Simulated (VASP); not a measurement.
# Co (Pm-3m) in VASP: notebook, part 2 of 2

VASP 6.6.1.

**5. Single point, LDA (11.89 Å³/atom)**

This run uses another cell than the first one, of 11.89 Å³/atom.

The input, INCAR:

```
PREC = Accurate
ENCUT = 520
EDIFF = 1E-6
ISMEAR = -1
SIGMA = 0.1
LREAL = False
LASPH = True
NELM = 60
ALGO = Normal
ISIF = 2
LWAVE = False
LCHARG = False
NBANDS = 10
```

The input, KPOINTS:

```
Automatic mesh
0
Gamma
  16 16 16
```

The input, POSCAR:

```
Co
1.0
    2.2825835769      0.0000000000      0.0000000000
    0.0000000000      2.2825835769      0.0000000000
    0.0000000000      0.0000000000      2.2825835769
Co
1
Direct
    0.0000000000      0.0000000000      0.0000000000
```

Potentials or basis: VASP PAW LDA potentials, release 64 (Co).

Run with:

```bash
cat potpaw_LDA.64/Co/POTCAR > POTCAR
mpirun -np 1 vasp_std > vasp.out
```

OUTCAR:

```text
PREC = Accurate
   ENCUT = 520
   EDIFF = 1E-6
   ISMEAR = -1
   LREAL = False
   LASPH = True
   NELM = 60
   ISIF = 2

 ion  position               nearest neighbor table
   1  0.000  0.000  0.000-

  LATTYP: Found a simple cubic cell.
 ALAT       =     2.2825835769

  Lattice vectors:

 A1 = (   2.2825835769,   0.0000000000,   0.0000000000)
 A2 = (   0.0000000000,   2.2825835769,   0.0000000000)
 A3 = (   0.0000000000,   0.0000000000,   2.2825835769)

Analysis of symmetry for initial positions (statically):
=====================================================================
 Subroutine PRICEL returns:
 Original cell was already a primitive cell.

 Routine SETGRP: Setting up the symmetry group for a
 simple cubic supercell.

 Subroutine GETGRP returns: Found 48 space group operations
 (whereof 48 operations were pure point group operations)
 out of a pool of 48 trial point group operations.

The static configuration has the point symmetry O_h .

Analysis of symmetry for dynamics (positions and initial velocities):
=====================================================================
 Subroutine PRICEL returns:
 Original cell was already a primitive cell.

 Routine SETGRP: Setting up the symmetry group for a
 simple cubic supercell.

 Subroutine GETGRP returns: Found 48 space group operations
 (whereof 48 operations were pure point group operations)
 out of a pool of 48 trial point group operations.

The dynamic configuration has the point symmetry O_h .

 Subroutine INISYM returns: Found 48 space group operations
 (whereof 48 operations are pure point group operations),
 and found     1 'primitive' translations

----------------------------------------------------------------------------------------

                                     Primitive cell

  volume of cell :      11.8927

  direct lattice vectors                    reciprocal lattice vectors
     2.282583577  0.000000000  0.000000000     0.438100059  0.000000000  0.000000000
     0.000000000  2.282583577  0.000000000     0.000000000  0.438100059  0.000000000
     0.000000000  0.000000000  2.282583577     0.000000000  0.000000000  0.438100059

  length of vectors
     2.282583577  2.282583577  2.282583577     0.438100059  0.438100059  0.438100059

  position of ions in fractional coordinates (direct lattice)
     0.000000000  0.000000000  0.000000000

  ion indices of the primitive-cell ions
   primitive index   ion index
                 1           1

----------------------------------------------------------------------------------------

 KPOINTS: Automatic mesh

Automatic generation of k-mesh.
 Grid dimensions read from file:
 generate k-points for:   16   16   16

 Generating k-lattice:

  Cartesian coordinates                     Fractional coordinates (reciprocal lattice)
     0.027381254  0.000000000  0.000000000     0.062500000  0.000000000  0.000000000
     0.000000000  0.027381254  0.000000000     0.000000000  0.062500000  0.000000000
     0.000000000  0.000000000  0.027381254     0.000000000  0.000000000  0.062500000

  Length of vectors
     0.027381254  0.027381254  0.027381254

  Shift w.r.t. Gamma in fractional coordinates (k-lattice)
     0.000000000  0.000000000  0.000000000

 Subroutine IBZKPT returns following result:
 ===========================================

 Found    165 irreducible k-points:

 Following reciprocal coordinates:
            Coordinates               Weight
  0.000000  0.000000  0.000000      1.000000
  0.062500  0.000000  0.000000      6.000000
  0.125000  0.000000  0.000000      6.000000
  0.187500  0.000000  0.000000      6.000000
  0.250000  0.000000  0.000000      6.000000
  0.312500  0.000000  0.000000      6.000000
[... 16 lines left out ...]
  0.437500  0.125000  0.000000     24.000000
  0.500000  0.125000  0.000000     12.000000
 [... further k-points ...]
   k-points           NKPTS =    165   k-points in BZ     NKDIM =    165   number of bands    NBANDS=     10
   number of dos      NEDOS =    301   number of ions     NIONS =      1
   total plane-waves  NPLWV =   5832
   dimension x,y,z NGX =    18 NGY =   18 NGZ =   18
   dimension x,y,z NGXF=    36 NGYF=   36 NGZF=   36
   ions per type =               1
   NGX,Y,Z   is equivalent  to a cutoff of  13.11, 13.11, 13.11 a.u.
   NGXF,Y,Z  is equivalent  to a cutoff of  26.22, 26.22, 26.22 a.u.
 SYSTEM =  unknown system
   PREC   = accura    normal or accurate (medium, high low for compatibility)
   ISTART =      0    job   : 0-new  1-cont  2-samecut
   ICHARG =      2    charge: 1-file 2-atom 10-const
   ISPIN  =      1    spin polarized calculation?
   LNONCOLLINEAR =      F non collinear calculations
   LSORBIT =      F    spin-orbit coupling
   LASPH  =      T    aspherical Exc in radial PAW
   ENCUT  =  520.0 eV  38.22 Ry    6.18 a.u.   4.24  4.24  4.24*2*pi/ulx,y,z
   NELM   =     60;   NELMIN=  2; NELMDL= -5     # of ELM steps
   EDIFF  = 0.1E-05   stopping-criterion for ELM
   LREAL  =      F    real-space projection
   EDIFFG = 0.1E-04   stopping-criterion for IOM
   NSW    =      0    number of steps for IOM
   IBRION =     -1    ionic relax: 0-MD 1-quasi-New 2-CG
   NFREE  =      0    steps in history (QN), initial steepest desc. (CG)
   ISIF   =      2    stress and relaxation
   ISYM   =      2    0-nonsym 1-usesym 2-fastsym
   POTIM  = 0.5000    time-step for ionic-motion
   TEBEG  =    0.0;   TEEND  =   0.0 temperature during run
   PSTRESS=    0.0 pullay stress
   NELECT =       9.0000    total number of electrons
   NUPDOWN=      -1.0000    fix difference up-down
   EMIN   =  10.00;   EMAX   =-10.00  energy-range for DOS
   EFERMI =   0.00;   METHOD = LEGACY
   ISMEAR =    -1;   SIGMA  =   0.10  broadening in eV -4-tet -1-fermi 0-gaus
   EFERMI_NEDOS =   21; number of points for ismear=-14 and -15
   IALGO  =     38    algorithm
   IMIX   =      4    mixing-type and parameters
     AMIX     =   0.40;   BMIX     =  1.00
     AMIX_MAG =   1.60;   BMIX_MAG =  1.00
  volume/ion in A,a.u.               =      11.89        80.26
  Fermi-wavevector in a.u.,A,eV,Ry     =   1.491863  2.819213 30.281883  2.225656
  Thomas-Fermi vector in A             =   2.604464
   LORBIT       =      0    0 simple, 1 ext, 2 COOP (PROOUT), +10 PAW based schemes
   GGA     = CA    functional components
   LHFCALC =     F    Hartree Fock is set to
   AEXX    =    0.0000 exact exchange contribution
   IVDW    =     0    specifies the selected vdW correction
   LEPSILON=     F    determine dielectric tensor
   LRPA    =     F    only Hartree local field effects (RPA)
 non-spin polarized calculation
  energy-cutoff  :      520.00
  volume of cell :       11.89
 maximum number of plane-waves:       341
 NGX is ok and might be reduce to    18
   NGX =  9   NGY =  9   NGZ =  9

 number of electron       9.0000004 magnetization

 Free energy of the ion-electron system (eV)
  ---------------------------------------------------
  ext. energy  EPLUGINS =         0.00000000
  ---------------------------------------------------
  free energy    TOTEN  =        -7.15418910 eV

  energy without entropy =       -7.06020463  energy(sigma->0) =       -7.10719686

 E-fermi :   8.6638     XC(G=0): -13.1055

 val. band max:        8.6621678641   @ k =   0.5000   0.2500   0.0000
 cond. band min:       8.6639021066   @ k =   0.4375   0.1875   0.1250
 fundamental gap:      0.0017342425
 Fermi energy:         8.6638498374

 k-point     1 :       0.0000    0.0000    0.0000
  band No.  band energies     occupation
      1       0.4890      2.00000
      2       5.0473      2.00000
      3       5.0473      2.00000
      4       9.1552      0.01458
      5       9.1552      0.01458
      6       9.1552      0.01458
      7      28.9054      0.00000
      8      28.9054      0.00000
      9      28.9054      0.00000
     10      33.0681      0.00000
[... 287 lines left out ...]
 k-point    24 :       0.5000    0.1250    0.0000
  band No.  band energies     occupation
      1       5.1528      2.00000
      2       5.8810      2.00000
      3       6.3166      2.00000
      4       7.8621      1.99934
      5       9.0889      0.02812
      6       9.3341      0.00245
      7      13.5686      0.00000
      8      30.5662      0.00000
      9      32.9376      0.00000
     10      35.1139      0.00000

 [... further k-points ...]

------------------------ aborting loop because EDIFF is reached ----------------------------------------

  FORCE on cell =-STRESS in cart. coord.  units (eV):
  Direction    XX          YY          ZZ          XY          YZ          ZX
  --------------------------------------------------------------------------------------
  -------------------------------------------------------------------------------------
  Total       -1.1294619     -1.1294619     -1.1294619      0.0000000      0.0000000      0.0000000
  in kB     -152.1605655   -152.1605655   -152.1605655      0.0000000      0.0000000      0.0000000
  external PRESSURE =    -152.1605655 kB  Pullay stress =       0.0000000 kB

 VOLUME and BASIS-vectors are now :
 -----------------------------------------------------------------------------
  energy-cutoff  :      520.00
  volume of cell :       11.89
      direct lattice vectors                 reciprocal lattice vectors
     2.282583577  0.000000000  0.000000000     0.438100059  0.000000000  0.000000000
     0.000000000  2.282583577  0.000000000     0.000000000  0.438100059  0.000000000
     0.000000000  0.000000000  2.282583577     0.000000000  0.000000000  0.438100059

 POSITION                                       TOTAL-FORCE (eV/Angst)
 -----------------------------------------------------------------------------------
      0.00000      0.00000      0.00000         0.000000      0.000000      0.000000
 -----------------------------------------------------------------------------------
    total drift:                                0.000000      0.000000      0.000000

  FREE ENERGIE OF THE ION-ELECTRON SYSTEM (eV)
  ---------------------------------------------------
  free  energy   TOTEN  =        -7.1541891016 eV

  energy  without entropy=       -7.0602046270  energy(sigma->0) =       -7.10719686
```

stdout:

```text
POSCAR found type information on POSCAR Co
 POSCAR found :  1 types and       1 ions
 scaLAPACK will be used
 LDA part: xc-table for (Slater(with rela. corr.)+CA(PZ))
 , standard interpolation
 POSCAR, INCAR and KPOINTS ok, starting setup
 FFT: planning ... GRIDC
 FFT: planning ... GRID_SOFT
 FFT: planning ... GRID
 WAVECAR not read
 entering main loop
```

Wall time 24 s (1 thread of Intel Xeon 8259CL, shared host); peak memory 0.13 GiB.

What came out:

```
Free energy            : -7.1542 eV
Pressure               : -15.2 GPa
Band gap on the k mesh : zero (an odd number of electrons rules out a gap without spin polarisation)
```

Levels at points of the mesh, in eV from the Fermi level:
```csv
k point,band 2,band 3,band 4,band 5,band 6,band 7
"(0.00, 0.00, 0.00)",-3.62,-3.62,0.49,0.49,0.49,20.24
"(0.50, 0.00, 0.00)",-3.08,-1.08,-0.84,-0.84,0.61,4.86
"(0.50, 0.50, 0.00)",-2.62,-0.57,-0.57,1.39,5.58,5.58
"(0.50, 0.50, 0.50)",-3.25,-3.25,1.46,1.46,12.74,12.74
```

Caveat: the cell stands under tension; the run has no spin polarisation. Spin polarisation is off, so any magnetic state and its effect on volume and gap are missing.

**6. The runs side by side**

| cell | gap on the mesh (eV) | pressure (GPa) |
| --- | --- | --- |
| a = 2.132 Å, 1 atom | none | 37.0 |
| a = 2.164 Å, 1 atom | none | 21.6 |
| a = 2.254 Å, 1 atom | none | -8.9 |
| a = 2.283 Å, 1 atom | none | -15.2 |

Alike in all rows: task single point; level LDA; potentials or basis VASP PAW LDA potentials, release 64 (Co); no spin polarisation; k mesh 16 × 16 × 16; cutoff (eV) 520; smearing fermi-dirac 0.1 eV.

Caveats: the run has no spin polarisation; the cell stands under pressure (at least some runs); the cell stands under tension (at least some runs).

Total energies depend on the potentials used, so only differences within one code and one set of settings carry meaning.
